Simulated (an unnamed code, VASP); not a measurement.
**ZrB2 in VASP and in the unnamed code**

INCAR

```
SYSTEM = ZrB2
PREC     = Accurate       ! precision mode
ENCUT    = 600            ! plane-wave cutoff, eV
EDIFF    = 1E-7           ! SCF threshold, eV
ISMEAR   = 0              ! smearing method
SIGMA    = 0.1            ! smearing width, eV
LREAL    = .FALSE.        ! projectors in reciprocal space
LASPH    = .TRUE.         ! aspherical terms in the spheres
NELM     = 100            ! most SCF steps
ALGO     = Normal         ! electronic algorithm
ISIF     = 3              ! what is computed and relaxed
LWAVE    = .FALSE.        ! write WAVECAR
LCHARG   = .FALSE.        ! write CHGCAR
GGA      = CA             ! functional
IBRION   = 2              ! ionic algorithm
NSW      = 80             ! ionic steps
EDIFFG   = -0.005         ! ionic threshold
```

KPOINTS

```
regular mesh
0
G
  18 18 12
  0 0 0
```

POSCAR

```
ZrB2
1.0
    3.1670000000      0.0000000000      0.0000000000
   -1.5835000000      2.7427024538      0.0000000000
    0.0000000000      0.0000000000      3.5310000000
Zr B
1 2
Direct
    0.0000000000      0.0000000000      0.0000000000
    0.3333333333      0.6666666667      0.5000000000
    0.6666666667      0.3333333333      0.5000000000
```

Input for the unnamed code:

```yaml
crystal:
  lattice:
    - [3.167, 0.0, 0.0]
    - [-1.5835, 2.7427024538, 0.0]
    - [0.0, 0.0, 3.531]
  atoms:
    - { symbol: Zr, position: [0.0, 0.0, 0.0] }
    - { symbol: B, position: [0.3333333333, 0.6666666667, 0.5] }
    - { symbol: B, position: [0.6666666667, 0.3333333333, 0.5] }
scf:
  occupations: { method: gaussian, width: 0.1 }
output:
  forces: true
  stress: true
  write_density: true
  write_potential: true
  elf: true
  volumetric_format: npy
kpoints:
  mp_grid: { grid: [18, 18, 12] }
hamiltonian:
  xc: lda
relax:
  f_tol: 0.005
  cell: { stress_tol: 0.05 }
```

Alike in both runs: task relaxation of cell and atoms; functional LDA; k mesh 18 × 18 × 12; occupations gaussian, width 0.1 eV; no spin polarisation.

|  | VASP | unnamed code |
| --- | --- | --- |
| version | VASP 6.6.1 | unnamed code |
| potentials or method | VASP PAW LDA potentials, release 64 (Zr_sv, B) | scalar-relativistic, plane waves, PAW |
| plane-wave cutoff (eV) | 600 | 420 |
| valence electrons in the cell | 18 | 18 |

VASP gave:

* gap on the k mesh at the Fermi level, each at its own relaxed structure (eV): none
* relaxed volume (Å³/atom): 9.90
* relaxed length of the cell vector where the two differ most in proportion (Å): 3.492

Q: Estimate the unnamed code's values.

A: gap on the k mesh at the Fermi level, each at its own relaxed structure (eV): none; relaxed volume (Å³/atom): 9.89; relaxed length of the cell vector where the two differ most in proportion (Å): 3.489.

LDA's correlation is that of Perdew and Zunger in VASP and of Perdew and Wang (1992) in the unnamed code. A gap of «none» marks a metal or a gap that the smearing closes.

Cost of the runs:

- unnamed code: 4.4 s of wall time on 8 threads of an Arm Neoverse V2, started by `dft run input.yaml --threads 8 --pin off --max-ram 20480MiB --backend cpu --events-out ev --progress --plain --runs-dir out`.

Each run was timed once on a shared host, so it is rough. The unnamed code's time covers its whole relaxation, of 6 steps. The unnamed code was a development build.
